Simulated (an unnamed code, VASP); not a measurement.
## Bi in VASP and in the unnamed code

```xyz
2
Lattice="4.5390 0.0227 0.0227 -2.2498 3.9195 0.0083 0.0591 0.0591 11.8290" Properties=species:S:1:pos:R:3 pbc="T T T"
Bi    0.0279    2.6354    2.9704
Bi    2.3204    1.3660    8.8896
```

Change from the starting cell: equal xy, yz and zx shear strains of +1 %.

Alike in both runs: task single point; functional PBE; k mesh 9 × 9 × 3; occupations fermi-dirac, width 0.03 eV; no spin polarisation.

```csv
,VASP,unnamed code
version,VASP 6.6.1,unnamed code
potentials or method,"VASP PAW PBE potentials, release 64 (Bi_d), cutoff 520 eV","all-electron LAPW, scalar-relativistic"
```

```tsv
	VASP	unnamed code	unnamed code less VASP
pressure (GPa)	-3.3	-3.3	+0.02
traceless stress, the component that is largest in VASP (GPa)	2.95	2.95	+0.001
```

The unnamed code ran all-electron here, and VASP with PAW potentials.

Spin-orbit coupling is off throughout.

Run times:

- unnamed code: 16 s of wall time on 1 thread of an Intel Xeon 6975P-C (Granite Rapids), started by `dft run input.yaml --threads 1 --pin off --max-ram 3072MiB --backend cpu --events-out ev --progress --plain --runs-dir out`.

Each run was timed once on a host shared with other jobs, which can slow it. A time includes anything else that the run computed. The unnamed code was a development build. These times show the scale of the cost.
